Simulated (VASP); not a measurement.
# Nb5Ga8N12 (an interface model) in VASP: single point with PBE

Aim: the single point of Nb5Ga8N12 (an interface model) with PBE.

Program: VASP 6.6.1. These are calculated values, not measurements. Logs are shortened: lines on timing, memory, paths and dates and some standing lists are left out, and cuts for length are marked.

**1. The cell of the first run**

The cell holds layers of an interface, 25 atoms: a = 3.190 Å, b = 3.190 Å, c = 32.711 Å, α = 90.00°, β = 90.00°, γ = 120.00°.

**2. Single point, PBE**

Input file INCAR:

```
SYSTEM = Nb5Ga8N12
PREC     = Accurate       ! precision mode
ENCUT    = 520            ! plane-wave cutoff, eV
EDIFF    = 1E-6           ! SCF threshold, eV
ISMEAR   = 0              ! smearing method
SIGMA    = 0.05           ! smearing width, eV
LREAL    = .False.        ! projectors in reciprocal space
LASPH    = .True.         ! aspherical terms in the spheres
NELM     = 120            ! most SCF steps
ALGO     = Normal         ! electronic algorithm
ISIF     = 2              ! what is computed and relaxed
LWAVE    = .False.        ! write WAVECAR
LCHARG   = .False.        ! write CHGCAR
GGA      = PE             ! functional
NBANDS   = 132            ! bands
GGA_COMPAT= .False.
```

Input file KPOINTS:

```
Automatic mesh
0
Gamma
  12 12 1
  0 0 0
```

Input file POSCAR:

```
Nb5Ga8N12
1.0
    3.1900000000      0.0000000000      0.0000000000
   -1.5950000000      2.7626210381      0.0000000000
    0.0000000000      0.0000000000     32.7105745980
Ga N Nb
8 12 5
Direct
    0.3333333333      0.6666666667      0.0039818862
    0.6666666667      0.3333333333      0.0835448828
    0.3333333333      0.6666666667      0.1629365808
    0.6666666667      0.3333333333      0.2423254765
    0.3333333333      0.6666666667      0.3217074302
    0.6666666667      0.3333333333      0.4010941242
    0.3333333333      0.6666666667      0.4804949222
    0.6666666667      0.3333333333      0.5624184322
    0.3333333333      0.6666666667      0.0630858011
    0.6666666667      0.3333333333      0.1425201015
    0.3333333333      0.6666666667      0.2219301771
    0.6666666667      0.3333333333      0.3013298220
    0.3333333333      0.6666666667      0.3807236897
    0.6666666667      0.3333333333      0.4601278626
    0.3333333333      0.6666666667      0.5395650216
    0.3333333333      0.6666666667      0.6673769679
    0.0000000000      0.0000000000      0.7431266036
    0.6666666667      0.3333333333      0.8206254698
    0.3333333333      0.6666666667      0.8948003323
    0.0000000000      0.0000000000      0.9803193780
    0.0000000000      0.0000000000      0.6357229842
    0.6666666667      0.3333333333      0.7042942291
    0.3333333333      0.6666666667      0.7822876514
    0.0000000000      0.0000000000      0.8573642311
    0.6666666667      0.3333333333      0.9278239136
```

Potentials or basis: VASP PAW PBE potentials, release 64 (Ga_d, N, Nb_sv).

Run with:

```console
$ cat potpaw_PBE.64/Ga_d/POTCAR potpaw_PBE.64/N/POTCAR potpaw_PBE.64/Nb_sv/POTCAR > POTCAR
$ mpirun -np 1 vasp_std > vasp.out
```

OUTCAR:

```text
SYSTEM = Nb5Ga8N12
   PREC = Accurate
   ENCUT = 520
   EDIFF = 1E-6
   ISMEAR = 0
   LREAL = .False.
   LASPH = .True.
   NELM = 120
   ISIF = 2
   GGA = PE

 ion  position               nearest neighbor table
   1  0.333  0.667  0.004-   9 1.93  20 2.00  20 2.00  20 2.00
   2  0.667  0.333  0.084-  10 1.93   9 1.96   9 1.96   9 1.96
   3  0.333  0.667  0.163-  11 1.93  10 1.96  10 1.96  10 1.96
   4  0.667  0.333  0.242-  12 1.93  11 1.96  11 1.96  11 1.96
   5  0.333  0.667  0.322-  13 1.93  12 1.96  12 1.96  12 1.96
   6  0.667  0.333  0.401-  14 1.93  13 1.96  13 1.96  13 1.96
   7  0.333  0.667  0.480-  15 1.93  14 1.96  14 1.96  14 1.96
   8  0.667  0.333  0.562-  15 1.99  15 1.99  15 1.99
   9  0.333  0.667  0.063-   1 1.93   2 1.96   2 1.96   2 1.96
  10  0.667  0.333  0.143-   2 1.93   3 1.96   3 1.96   3 1.96
  11  0.333  0.667  0.222-   3 1.93   4 1.96   4 1.96   4 1.96
  12  0.667  0.333  0.301-   4 1.93   5 1.96   5 1.96   5 1.96
  13  0.333  0.667  0.381-   5 1.93   6 1.96   6 1.96   6 1.96
  14  0.667  0.333  0.460-   6 1.93   7 1.96   7 1.96   7 1.96
  15  0.333  0.667  0.540-   7 1.93   8 1.99   8 1.99   8 1.99
  16  0.333  0.667  0.667-  21 2.11  21 2.11  21 2.11  22 2.20  22 2.20  22 2.20
  17  0.000  0.000  0.743-  22 2.24  22 2.24  22 2.24  23 2.24  23 2.24  23 2.24
  18  0.667  0.333  0.821-  24 2.20  24 2.20  24 2.20  23 2.23  23 2.23  23 2.23
  19  0.333  0.667  0.895-  25 2.14  25 2.14  25 2.14  24 2.21  24 2.21  24 2.21
  20  0.000  0.000  0.980-   1 2.00   1 2.00   1 2.00
  21  0.000  0.000  0.636-  16 2.11  16 2.11  16 2.11  22 2.90  22 2.90  22 2.90
  22  0.667  0.333  0.704-  16 2.20  16 2.20  16 2.20  17 2.24  17 2.24  17 2.24  21 2.90  21 2.90
                            21 2.90
  23  0.333  0.667  0.782-  18 2.23  18 2.23  18 2.23  17 2.24  17 2.24  17 2.24
  24  0.000  0.000  0.857-  18 2.20  18 2.20  18 2.20  19 2.21  19 2.21  19 2.21  25 2.95  25 2.95
                            25 2.95
  25  0.667  0.333  0.928-  19 2.14  19 2.14  19 2.14  24 2.95  24 2.95  24 2.95

  LATTYP: Found a hexagonal cell.
 ALAT       =     3.1900000000
 C/A-ratio  =    10.2540986201

  Lattice vectors:

 A1 = (   3.1900000000,   0.0000000000,   0.0000000000)
 A2 = (  -1.5950000000,   2.7626210381,   0.0000000000)
 A3 = (   0.0000000000,   0.0000000000,  32.7105745980)

Analysis of symmetry for initial positions (statically):
=====================================================================
 Subroutine PRICEL returns:
 Original cell was already a primitive cell.

 Routine SETGRP: Setting up the symmetry group for a
 hexagonal supercell.

 Subroutine GETGRP returns: Found  6 space group operations
 (whereof  6 operations were pure point group operations)
 out of a pool of 24 trial point group operations.

The static configuration has the point symmetry C_3v.

Analysis of symmetry for dynamics (positions and initial velocities):
=====================================================================
 Subroutine PRICEL returns:
 Original cell was already a primitive cell.

 Routine SETGRP: Setting up the symmetry group for a
 hexagonal supercell.

 Subroutine GETGRP returns: Found  6 space group operations
 (whereof  6 operations were pure point group operations)
 out of a pool of 24 trial point group operations.

The dynamic configuration has the point symmetry C_3v.

 Subroutine INISYM returns: Found  6 space group operations
 (whereof  6 operations are pure point group operations),
 and found     1 'primitive' translations

----------------------------------------------------------------------------------------

                                     Primitive cell

  volume of cell :     288.2705

  direct lattice vectors                    reciprocal lattice vectors
     3.190000000  0.000000000  0.000000000     0.313479624  0.180987545  0.000000000
    -1.595000000  2.762621038  0.000000000     0.000000000  0.361975090  0.000000000
     0.000000000  0.000000000 32.710574598     0.000000000  0.000000000  0.030571154

  length of vectors
     3.190000000  3.190000000 32.710574598     0.361975090  0.361975090  0.030571154

  position of ions in fractional coordinates (direct lattice)
     0.333333333  0.666666667  0.003981886
     0.666666667  0.333333333  0.083544883
     0.333333333  0.666666667  0.162936581
     0.666666667  0.333333333  0.242325476
     0.333333333  0.666666667  0.321707430
     0.666666667  0.333333333  0.401094124
[... 17 lines left out ...]
     0.000000000  0.000000000  0.857364231
     0.666666667  0.333333333  0.927823914

  ion indices of the primitive-cell ions
   primitive index   ion index
                 1           1
                 2           2
                 3           3
                 4           4
                 5           5
                 6           6
[... 17 lines left out ...]
                24          24
                25          25

----------------------------------------------------------------------------------------

 KPOINTS: Automatic mesh

Automatic generation of k-mesh.
 Grid dimensions read from file:
 generate k-points for:   12   12    1

 Generating k-lattice:

  Cartesian coordinates                     Fractional coordinates (reciprocal lattice)
     0.026123302  0.015082295  0.000000000     0.083333333  0.000000000  0.000000000
     0.000000000  0.030164591  0.000000000     0.000000000  0.083333333  0.000000000
     0.000000000  0.000000000  0.030571154     0.000000000  0.000000000  1.000000000

  Length of vectors
     0.030164591  0.030164591  0.030571154

  Shift w.r.t. Gamma in fractional coordinates (k-lattice)
     0.000000000  0.000000000  0.000000000

 Subroutine IBZKPT returns following result:
 ===========================================

 Found     19 irreducible k-points:

 Following reciprocal coordinates:
            Coordinates               Weight
  0.000000  0.000000  0.000000      1.000000
  0.083333  0.000000  0.000000      6.000000
  0.166667 -0.000000  0.000000      6.000000
  0.250000 -0.000000  0.000000      6.000000
  0.333333  0.000000  0.000000      6.000000
  0.416667  0.000000  0.000000      6.000000
[... 11 lines left out ...]
  0.333333  0.250000  0.000000     12.000000
  0.333333  0.333333  0.000000      2.000000
   k-points           NKPTS =     19   k-points in BZ     NKDIM =     19   number of bands    NBANDS=    132
   number of dos      NEDOS =    301   number of ions     NIONS =     25
   total plane-waves  NPLWV = 144000
   dimension x,y,z NGX =    24 NGY =   24 NGZ =  250
   dimension x,y,z NGXF=    48 NGYF=   48 NGZF=  500
   ions per type =               8  12   5
   NGX,Y,Z   is equivalent  to a cutoff of  12.51, 12.51, 12.71 a.u.
   NGXF,Y,Z  is equivalent  to a cutoff of  25.02, 25.02, 25.41 a.u.
 SYSTEM =  Nb5Ga8N12
   PREC   = accura    normal or accurate (medium, high low for compatibility)
   ISTART =      0    job   : 0-new  1-cont  2-samecut
   ICHARG =      2    charge: 1-file 2-atom 10-const
   ISPIN  =      1    spin polarized calculation?
   LNONCOLLINEAR =      F non collinear calculations
   LSORBIT =      F    spin-orbit coupling
   LASPH  =      T    aspherical Exc in radial PAW
   ENCUT  =  520.0 eV  38.22 Ry    6.18 a.u.   5.93  5.93 60.82*2*pi/ulx,y,z
   NELM   =    120;   NELMIN=  2; NELMDL= -5     # of ELM steps
   EDIFF  = 0.1E-05   stopping-criterion for ELM
   LREAL  =      F    real-space projection
   EDIFFG = 0.1E-04   stopping-criterion for IOM
   NSW    =      0    number of steps for IOM
   IBRION =     -1    ionic relax: 0-MD 1-quasi-New 2-CG
   NFREE  =      0    steps in history (QN), initial steepest desc. (CG)
   ISIF   =      2    stress and relaxation
   ISYM   =      2    0-nonsym 1-usesym 2-fastsym
   POTIM  = 0.5000    time-step for ionic-motion
   TEBEG  =    0.0;   TEEND  =   0.0 temperature during run
   PSTRESS=    0.0 pullay stress
   NELECT =     229.0000    total number of electrons
   NUPDOWN=      -1.0000    fix difference up-down
   EMIN   =  10.00;   EMAX   =-10.00  energy-range for DOS
   EFERMI =   0.00;   METHOD = LEGACY
   ISMEAR =     0;   SIGMA  =   0.05  broadening in eV -4-tet -1-fermi 0-gaus
   EFERMI_NEDOS =   21; number of points for ismear=-14 and -15
   IALGO  =     38    algorithm
   IMIX   =      4    mixing-type and parameters
     AMIX     =   0.40;   BMIX     =  1.00
     AMIX_MAG =   1.60;   BMIX_MAG =  1.00
  volume/ion in A,a.u.               =      11.53        77.81
  Fermi-wavevector in a.u.,A,eV,Ry     =   1.516189  2.865181 31.277458  2.298828
  Thomas-Fermi vector in A             =   2.625612
   LORBIT       =      0    0 simple, 1 ext, 2 COOP (PROOUT), +10 PAW based schemes
   GGA     = PE    functional components
   LHFCALC =     F    Hartree Fock is set to
   AEXX    =    0.0000 exact exchange contribution
   IVDW    =     0    specifies the selected vdW correction
   LEPSILON=     F    determine dielectric tensor
   LRPA    =     F    only Hartree local field effects (RPA)
 non-spin polarized calculation
 Gauss-broadening in eV      SIGMA  =   0.05
  energy-cutoff  :      520.00
  volume of cell :      288.27
 maximum number of plane-waves:      7820
 NGX is ok and might be reduce to    24
   NGX = 11   NGY = 11   NGZ =121

 number of electron     228.9999972 magnetization

 Free energy of the ion-electron system (eV)
  ---------------------------------------------------
  ext. energy  EPLUGINS =         0.00000000
  ---------------------------------------------------
  free energy    TOTEN  =      -188.13058680 eV

  energy without entropy =     -188.12397435  energy(sigma->0) =     -188.12728058

 E-fermi :   9.3459     XC(G=0): -12.1989

 val. band max:        9.3445994057   @ k =   0.3333   0.0000   0.0000
 cond. band min:       9.3597119145   @ k =   0.0833   0.0833   0.0000
 fundamental gap:      0.0151125088
 Fermi energy:         9.3458710041

 k-point     1 :       0.0000    0.0000    0.0000
  band No.  band energies     occupation
      1     -47.1228      2.00000
      2     -46.9509      2.00000
      3     -46.8770      2.00000
      4     -46.6604      2.00000
      5     -46.1665      2.00000
      6     -23.6687      2.00000
[... 2440 lines left out ...]
    125      12.3211      0.00000
    126      12.4334      0.00000
 [bands above 126 left out]

------------------------ aborting loop because EDIFF is reached ----------------------------------------

  FORCE on cell =-STRESS in cart. coord.  units (eV):
  Direction    XX          YY          ZZ          XY          YZ          ZX
  --------------------------------------------------------------------------------------
  -------------------------------------------------------------------------------------
  Total        1.8597335      1.8597335     11.8313923      0.0000000      0.0000000      0.0000000
  in kB       10.3362053     10.3362053     65.7576470      0.0000000      0.0000000      0.0000000
  external PRESSURE =      28.8100192 kB  Pullay stress =       0.0000000 kB

 VOLUME and BASIS-vectors are now :
 -----------------------------------------------------------------------------
  energy-cutoff  :      520.00
  volume of cell :      288.27
      direct lattice vectors                 reciprocal lattice vectors
     3.190000000  0.000000000  0.000000000     0.313479624  0.180987545  0.000000000
    -1.595000000  2.762621038  0.000000000     0.000000000  0.361975090  0.000000000
     0.000000000  0.000000000 32.710574598     0.000000000  0.000000000  0.030571154

 POSITION                                       TOTAL-FORCE (eV/Angst)
 -----------------------------------------------------------------------------------
     -0.00000      1.84175      0.13025        -0.000000      0.000000      0.034709
      1.59500      0.92087      2.73280         0.000000     -0.000000     -0.000710
     -0.00000      1.84175      5.32975         0.000000     -0.000000     -0.004909
      1.59500      0.92087      7.92661         0.000000      0.000000     -0.010859
     -0.00000      1.84175     10.52323        -0.000000      0.000000     -0.012082
      1.59500      0.92087     13.12002        -0.000000      0.000000     -0.010277
[... 17 lines left out ...]
      0.00000      0.00000     28.04488        -0.000000      0.000000     -0.000585
      1.59500      0.92087     30.34965        -0.000000      0.000000      0.292143
 -----------------------------------------------------------------------------------
    total drift:                               -0.000003     -0.000005      0.001144

  FREE ENERGIE OF THE ION-ELECTRON SYSTEM (eV)
  ---------------------------------------------------
  free  energy   TOTEN  =      -188.1305868002 eV

  energy  without entropy=     -188.1239743501  energy(sigma->0) =     -188.12728058
```

Run time: 70 min. Hardware: 1 thread of Intel Xeon 8259CL, shared host; peak memory 0.72 GiB.

Results:

- Free energy: -188.1306 eV
- Pressure: 2.9 GPa
- Largest force: 0.292 eV/Å
- Band gap on the k mesh: zero (an odd number of electrons rules out a gap without spin polarisation)

Forces on the atoms (eV/Å):
```
Ga   0.000  0.000  0.035
Ga   0.000  0.000 -0.001
Ga   0.000  0.000 -0.005
Ga   0.000  0.000 -0.011
Ga   0.000  0.000 -0.012
Ga   0.000  0.000 -0.010
Ga   0.000  0.000 -0.003
Ga   0.000  0.000  0.136
N    0.000  0.000 -0.024
N    0.000  0.000  0.005
N    0.000  0.000  0.011
N    0.000  0.000  0.011
N    0.000  0.000  0.011
N    0.000  0.000  0.012
N    0.000  0.000 -0.003
N    0.000  0.000  0.024
N    0.000  0.000  0.041
N    0.000  0.000  0.039
N    0.000  0.000 -0.120
N    0.000  0.000 -0.098
Nb   0.000  0.000 -0.226
Nb   0.000  0.000 -0.042
Nb   0.000  0.000 -0.059
Nb   0.000  0.000 -0.001
Nb   0.000  0.000  0.292
```
